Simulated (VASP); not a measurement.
Set up this calculation in VASP 6.6.1, as the native input.

- Task: single point
- Functional: PBE
- Potentials or basis: VASP PAW PBE potentials, release 64 (Ca_sv, Se)
- Cutoff: 520 eV
- k mesh: 12 × 12 × 4
- Occupations: fermi-dirac, width 0.02 eV
- Spin: no spin polarisation
- Dipole correction: no
- Further INCAR settings: ALGO = Normal; EDIFF = 1e-06; NBANDS = 24

The structure of CaSe lies in POSCAR:

```
CaSe
1.0
    4.1316821786      0.0000000000      0.0000000000
   -2.0658410893      3.5781417271      0.0000000000
    0.0000000000      0.0000000000      7.1625032202
Ca Se
2 2
Direct
    0.0000000000      0.0000000000      0.0000000000
    0.0000000000      0.0000000000      0.5000000000
    0.3333333333      0.6666666667      0.2500000000
    0.6666666667      0.3333333333      0.7500000000
```

One way to write it, as run:

INCAR

```
SYSTEM = CaSe
  ALGO = Normal
  EDIFF = 1E-6
  ENCUT = 520
  GGA = PE
  ISIF = 2
  ISMEAR = -1
  LASPH = .TRUE.
  LCHARG = .FALSE.
  LREAL = .FALSE.
  LWAVE = .FALSE.
  NBANDS = 24
  NELM = 80
  PREC = Accurate
  SIGMA = 0.02
```

KPOINTS

```
k-points
0
G
  12 12 4
  0 0 0
```

Potentials or basis: VASP PAW PBE potentials, release 64 (Ca_sv, Se).

Command:

```sh
$ cat potpaw_PBE.64/Ca_sv/POTCAR potpaw_PBE.64/Se/POTCAR > POTCAR
$ mpirun -np 1 vasp_std > vasp.out
```

It gave:

```json
{
  "Pressure": "0.8 GPa",
  "Band gap on the k mesh": "2.20 eV (least direct gap 2.43 eV)"
}
```

Wall time 3.5 min on 1 thread of Intel Xeon 8259CL (shared host), peak memory 0.27 GiB.
